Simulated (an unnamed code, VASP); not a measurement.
## Two plane-wave programs on Se

```
Se
1.0
     5.51201    3.18236    1.56789
    -5.51201    3.18236    1.56789
     0.00000   -6.36472    1.56789
Se
6
Direct
  0.29423 0.16050 0.90565
  0.90565 0.29423 0.16050
  0.16050 0.90565 0.29423
  0.70577 0.83950 0.09435
  0.09435 0.70577 0.83950
  0.83950 0.09435 0.70577
```

Change from the starting cell: equal strain along all axes, cell held, atoms relaxed: +3.0 %.

Alike in both runs: task relaxation of the atoms; functional PBEsol; k mesh 6 × 6 × 6; occupations gaussian, width 0.02 eV; no spin polarisation.

```csv
,VASP,unnamed code
version,VASP 6.6.1,unnamed code
potentials or method,"VASP PAW PBE potentials, release 64 (Se)","scalar-relativistic, plane waves, PAW"
plane-wave cutoff (eV),520,420
valence electrons in the cell,36,96
```

The unnamed code gave:

* gap on the k mesh at the Fermi level, each at its own relaxed structure (eV): 1.22

Task: Which values does VASP return?

Result: gap on the k mesh at the Fermi level, each at its own relaxed structure (eV): 1.20.

VASP's potentials were made for PBE, not for PBEsol. VASP's potentials hold 36 valence electrons a cell and the unnamed code's 96, so a difference there can come from the potentials and not from the codes. The unnamed code's warnings: stress scf threshold loose.

Cost of the runs:

|  | VASP | unnamed code |
| --- | --- | --- |
| wall time | not given | 166 s |
| run on | 4 cores (one MPI rank each) | 1 thread |
| processor | Intel Xeon Platinum 8488C (Sapphire Rapids) | Arm Neoverse N1 |
| launch command | `mpirun -np 4 vasp_std > vasp.out` | `dft run input.yaml --threads 1 --pin off --max-ram 2560MiB --backend cpu --events-out ev --progress --plain --runs-dir out` |

Each run was timed once on a host shared with other jobs, which can slow it. The unnamed code's time covers its whole relaxation, of 5 steps. The unnamed code was a development build.
